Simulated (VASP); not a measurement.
# MnHg (Pm-3m) in VASP: a series of runs

MnHg is run at these levels: PBE; tasks: single point.

All numbers are computed with VASP 6.6.1; they aren't measurements. Logs are shortened: lines on timing, memory, paths and dates and some standing lists are left out, and cuts for length are marked.

### Step 1. The cell of the first run

The structure is cubic, space group Pm-3m (No. 221). The conventional cell has a = 3.259 Å, b = 3.259 Å, c = 3.259 Å, α = 90.00°, β = 90.00°, γ = 90.00°. Within 3.7 Å of Mn (site symmetry m-3m) lie 8 Hg at 2.82 Å and 6 Mn at 3.26 Å. Within 3.7 Å of Hg (site symmetry m-3m) lie 8 Mn at 2.82 Å and 6 Hg at 3.26 Å.

### Step 2. Single point, PBE

File INCAR:

```
SYSTEM = MnHg
PREC     = Accurate       ! precision mode
ENCUT    = 520            ! plane-wave cutoff, eV
EDIFF    = 1E-7           ! SCF threshold, eV
ISMEAR   = -4             ! smearing method
SIGMA    = 0.1            ! smearing width, eV
LREAL    = .False.        ! projectors in reciprocal space
LASPH    = .True.         ! aspherical terms in the spheres
NELM     = 60             ! most SCF steps
ALGO     = Normal         ! electronic algorithm
ISIF     = 2              ! what is computed and relaxed
LWAVE    = .False.        ! write WAVECAR
LCHARG   = .False.        ! write CHGCAR
GGA      = PE             ! functional
NBANDS   = 20             ! bands
```

File KPOINTS:

```
regular mesh
0
Gamma
  10 10 10
  0 0 0
```

File POSCAR:

```
MnHg
1.0
    3.2588027028      0.0000000000      0.0000000000
    0.0000000000      3.2588027028      0.0000000000
    0.0000000000      0.0000000000      3.2588027028
Mn Hg
1 1
Direct
    0.5000000000      0.5000000000      0.5000000000
    0.0000000000      0.0000000000      0.0000000000
```

Potentials or basis: VASP PAW PBE potentials, release 64 (Mn_pv, Hg).

Command:

```bash
cat potpaw_PBE.64/Mn_pv/POTCAR potpaw_PBE.64/Hg/POTCAR > POTCAR
mpirun -np 1 vasp_std > vasp.out
```

OUTCAR:

```text
SYSTEM = MnHg
   PREC = Accurate
   ENCUT = 520
   EDIFF = 1E-7
   ISMEAR = -4
   LREAL = .False.
   LASPH = .True.
   NELM = 60
   ISIF = 2
   GGA = PE

 ion  position               nearest neighbor table
   1  0.500  0.500  0.500-   2 2.82   2 2.82   2 2.82   2 2.82   2 2.82   2 2.82   2 2.82   2 2.82

   2  0.000  0.000  0.000-   1 2.82   1 2.82   1 2.82   1 2.82   1 2.82   1 2.82   1 2.82   1 2.82

  LATTYP: Found a simple cubic cell.
 ALAT       =     3.2588027028

  Lattice vectors:

 A1 = (   3.2588027028,   0.0000000000,   0.0000000000)
 A2 = (   0.0000000000,   3.2588027028,   0.0000000000)
 A3 = (   0.0000000000,   0.0000000000,   3.2588027028)

Analysis of symmetry for initial positions (statically):
=====================================================================
 Subroutine PRICEL returns:
 Original cell was already a primitive cell.

 Routine SETGRP: Setting up the symmetry group for a
 simple cubic supercell.

 Subroutine GETGRP returns: Found 48 space group operations
 (whereof 48 operations were pure point group operations)
 out of a pool of 48 trial point group operations.

The static configuration has the point symmetry O_h .

Analysis of symmetry for dynamics (positions and initial velocities):
=====================================================================
 Subroutine PRICEL returns:
 Original cell was already a primitive cell.

 Routine SETGRP: Setting up the symmetry group for a
 simple cubic supercell.

 Subroutine GETGRP returns: Found 48 space group operations
 (whereof 48 operations were pure point group operations)
 out of a pool of 48 trial point group operations.

The dynamic configuration has the point symmetry O_h .

 Subroutine INISYM returns: Found 48 space group operations
 (whereof 48 operations are pure point group operations),
 and found     1 'primitive' translations

----------------------------------------------------------------------------------------

                                     Primitive cell

  volume of cell :      34.6078

  direct lattice vectors                    reciprocal lattice vectors
     3.258802703  0.000000000  0.000000000     0.306861167  0.000000000  0.000000000
     0.000000000  3.258802703  0.000000000     0.000000000  0.306861167  0.000000000
     0.000000000  0.000000000  3.258802703     0.000000000  0.000000000  0.306861167

  length of vectors
     3.258802703  3.258802703  3.258802703     0.306861167  0.306861167  0.306861167
[... 80 lines left out ...]
   LASPH  =      T    aspherical Exc in radial PAW
   ENCUT  =  520.0 eV  38.22 Ry    6.18 a.u.   6.06  6.06  6.06*2*pi/ulx,y,z
   NELM   =     60;   NELMIN=  2; NELMDL= -5     # of ELM steps
   EDIFF  = 0.1E-06   stopping-criterion for ELM
   LREAL  =      F    real-space projection
   EDIFFG = 0.1E-05   stopping-criterion for IOM
   NSW    =      0    number of steps for IOM
   IBRION =     -1    ionic relax: 0-MD 1-quasi-New 2-CG
   NFREE  =      0    steps in history (QN), initial steepest desc. (CG)
   ISIF   =      2    stress and relaxation
   ISYM   =      2    0-nonsym 1-usesym 2-fastsym
   POTIM  = 0.5000    time-step for ionic-motion
   TEBEG  =    0.0;   TEEND  =   0.0 temperature during run
   PSTRESS=    0.0 pullay stress
   NELECT =      25.0000    total number of electrons
   NUPDOWN=      -1.0000    fix difference up-down
   EMIN   =  10.00;   EMAX   =-10.00  energy-range for DOS
   EFERMI =   0.00;   METHOD = LEGACY
   ISMEAR =    -4;   SIGMA  =   0.10  broadening in eV -4-tet -1-fermi 0-gaus
   EFERMI_NEDOS =   21; number of points for ismear=-14 and -15
   IALGO  =     38    algorithm
   IMIX   =      4    mixing-type and parameters
     AMIX     =   0.40;   BMIX     =  1.00
     AMIX_MAG =   1.60;   BMIX_MAG =  1.00
  volume/ion in A,a.u.               =      17.30       116.77
  Fermi-wavevector in a.u.,A,eV,Ry     =   1.468915  2.775847 29.357458  2.157712
  Thomas-Fermi vector in A             =   2.584356
   LORBIT       =      0    0 simple, 1 ext, 2 COOP (PROOUT), +10 PAW based schemes
   GGA     = PE    functional components
   LHFCALC =     F    Hartree Fock is set to
   AEXX    =    0.0000 exact exchange contribution
   IVDW    =     0    specifies the selected vdW correction
   LEPSILON=     F    determine dielectric tensor
   LRPA    =     F    only Hartree local field effects (RPA)
 non-spin polarized calculation
 Fermi weights with tetrahedron method witout Bloechl corrections
  energy-cutoff  :      520.00
  volume of cell :       34.61
 maximum number of plane-waves:       952
   NGX = 13   NGY = 13   NGZ = 13

 number of electron      25.0000018 magnetization

 Free energy of the ion-electron system (eV)
  ---------------------------------------------------
  ext. energy  EPLUGINS =         0.00000000
  ---------------------------------------------------
  free energy    TOTEN  =        -7.14892379 eV

  energy without entropy =       -7.14892379  energy(sigma->0) =       -7.14892379

 E-fermi :   5.2628     XC(G=0): -12.0126

 val. band max:        5.3025752963   @ k =   0.1000   0.1000   0.0000
 cond. band min:       5.1869553485   @ k =   0.3000   0.3000   0.3000
 fundamental gap:     -0.1156199478
 Fermi energy:         5.2627686621

 k-point     1 :       0.0000    0.0000    0.0000
  band No.  band energies     occupation
      1     -42.4105      2.00000
      2     -42.4105      2.00000
      3     -42.4105      2.00000
      4      -3.9485      2.00000
      5      -2.6974      2.00000
      6      -2.6974      2.00000
[... 541 lines left out ...]
     19      18.5555      0.00000
     20      19.1031      0.00000

 [... further k-points ...]

------------------------ aborting loop because EDIFF is reached ----------------------------------------

  FORCE on cell =-STRESS in cart. coord.  units (eV):
  Direction    XX          YY          ZZ          XY          YZ          ZX
  --------------------------------------------------------------------------------------
  -------------------------------------------------------------------------------------
  Total       -2.3217207     -2.3217207     -2.3217207      0.0000000      0.0000000      0.0000000
  in kB     -107.4846270   -107.4846270   -107.4846270      0.0000000      0.0000000      0.0000000
  external PRESSURE =    -107.4846270 kB  Pullay stress =       0.0000000 kB

 VOLUME and BASIS-vectors are now :
 -----------------------------------------------------------------------------
  energy-cutoff  :      520.00
  volume of cell :       34.61
      direct lattice vectors                 reciprocal lattice vectors
     3.258802703  0.000000000  0.000000000     0.306861167  0.000000000  0.000000000
     0.000000000  3.258802703  0.000000000     0.000000000  0.306861167  0.000000000
     0.000000000  0.000000000  3.258802703     0.000000000  0.000000000  0.306861167

 POSITION                                       TOTAL-FORCE (eV/Angst)
 -----------------------------------------------------------------------------------
      1.62940      1.62940      1.62940         0.000000      0.000000      0.000000
      0.00000      0.00000      0.00000         0.000000      0.000000      0.000000
 -----------------------------------------------------------------------------------
    total drift:                                0.000000      0.000000     -0.000000

  FREE ENERGIE OF THE ION-ELECTRON SYSTEM (eV)
  ---------------------------------------------------
  free  energy   TOTEN  =        -7.1489237917 eV

  energy  without entropy=       -7.1489237917  energy(sigma->0) =       -7.14892379
```

OSZICAR:

```text
N       E                     dE             d eps       ncg     rms          rms(c)
DAV:   1     0.229197138257E+03    0.22920E+03   -0.14507E+04  2252   0.142E+03
DAV:   2    -0.107720970190E+01   -0.23027E+03   -0.22183E+03  2256   0.388E+02
DAV:   3    -0.816375635958E+01   -0.70865E+01   -0.70546E+01  2496   0.787E+01
DAV:   4    -0.821899217495E+01   -0.55236E-01   -0.55228E-01  2408   0.661E+00
DAV:   5    -0.821985166907E+01   -0.85949E-03   -0.85945E-03  2548   0.744E-01    0.110E+01
DAV:   6    -0.835847096939E+01   -0.13862E+00   -0.21750E+01  2408   0.332E+01    0.104E+01
DAV:   7    -0.719673917925E+01    0.11617E+01   -0.11273E+01  2452   0.259E+01    0.506E+00
DAV:   8    -0.715425494495E+01    0.42484E-01   -0.25664E-01  2320   0.394E+00    0.214E+00
DAV:   9    -0.714924343400E+01    0.50115E-02   -0.20461E-02  2452   0.130E+00    0.146E-01
DAV:  10    -0.714890886042E+01    0.33457E-03   -0.87497E-04  2404   0.360E-01    0.450E-02
DAV:  11    -0.714892256093E+01   -0.13701E-04   -0.10931E-04  2396   0.873E-02    0.286E-02
DAV:  12    -0.714892418457E+01   -0.16236E-05   -0.25022E-05  2352   0.567E-02    0.558E-03
DAV:  13    -0.714892376449E+01    0.42008E-06   -0.17777E-06  2468   0.154E-02    0.159E-03
DAV:  14    -0.714892379172E+01   -0.27231E-07   -0.22190E-08  1292   0.139E-03
   1 F= -.71489238E+01 E0= -.71489238E+01  d E =0.000000E+00
```

Run time: 28 s. Hardware: 1 thread of Intel Xeon 8259CL, shared host; peak memory 0.17 GiB.

Results:

* Free energy: -7.1489 eV
* Pressure: -10.7 GPa
* Band gap on the k mesh: zero (an odd number of electrons rules out a gap without spin polarisation)

Caveat: the cell stands under tension; spin-orbit coupling is left out, which moves the levels of the heavy elements; the run has no spin polarisation; tetrahedron occupations give inexact forces and stress in metals.

### Step 3. Single point, PBE

This run uses another cell than the first one, of 18.21 Å³/atom.

File INCAR:

```
SYSTEM = MnHg
PREC = Accurate
ENCUT = 520
EDIFF = 1E-6
ISMEAR = -1
SIGMA = 0.1
LREAL = .False.
LASPH = .True.
NELM = 80
ALGO = Normal
ISIF = 2
LWAVE = .False.
LCHARG = .False.
GGA = PE
NBANDS = 20
```

File KPOINTS:

```
Automatic mesh
0
Gamma
  10 10 10
  0 0 0
```

File POSCAR:

```
MnHg
1.0
    3.3150000000      0.0000000000      0.0000000000
    0.0000000000      3.3150000000      0.0000000000
    0.0000000000      0.0000000000      3.3150000000
Mn Hg
1 1
Direct
    0.5000000000      0.5000000000      0.5000000000
    0.0000000000      0.0000000000      0.0000000000
```

Potentials or basis: VASP PAW PBE potentials, release 64 (Mn_pv, Hg).

Command:

```bash
cat potpaw_PBE.64/Mn_pv/POTCAR potpaw_PBE.64/Hg/POTCAR > POTCAR
mpirun -np 1 vasp_std > vasp.out
```

Wall time 62 s (1 thread of Intel Xeon 8259CL, shared host); peak memory 0.19 GiB.

The run converged. Its results:

- Free energy: -7.1159 eV
- Pressure: -13.8 GPa
- Band gap on the k mesh: zero (an odd number of electrons rules out a gap without spin polarisation)

Levels at points of the mesh, in eV from the Fermi level:
| k point | band 8 | band 9 | band 10 | band 11 | band 12 | band 13 | band 14 | band 15 | band 16 | band 17 |
| --- | --- | --- | --- | --- | --- | --- | --- | --- | --- | --- |
| (0.00, 0.00, 0.00) | -6.55 | -6.55 | -0.69 | -0.69 | 0.29 | 0.29 | 0.29 | 5.81 | 5.81 | 5.81 |
| (0.50, 0.00, 0.00) | -6.43 | -4.39 | -4.06 | -1.01 | -0.52 | -0.52 | 0.10 | 0.77 | 10.96 | 10.96 |
| (0.50, 0.50, 0.00) | -5.98 | -3.22 | -0.80 | -0.80 | -0.46 | 0.19 | 0.19 | 0.49 | 2.36 | 4.32 |
| (0.50, 0.50, 0.50) | -5.96 | -1.87 | -1.87 | -1.87 | 0.52 | 0.52 | 1.00 | 5.36 | 5.36 | 5.36 |

Caveat: the cell stands under tension; spin-orbit coupling is left out, which moves the levels of the heavy elements; the run has no spin polarisation. Spin polarisation is off, so any magnetic state and its effect on volume and gap are missing.
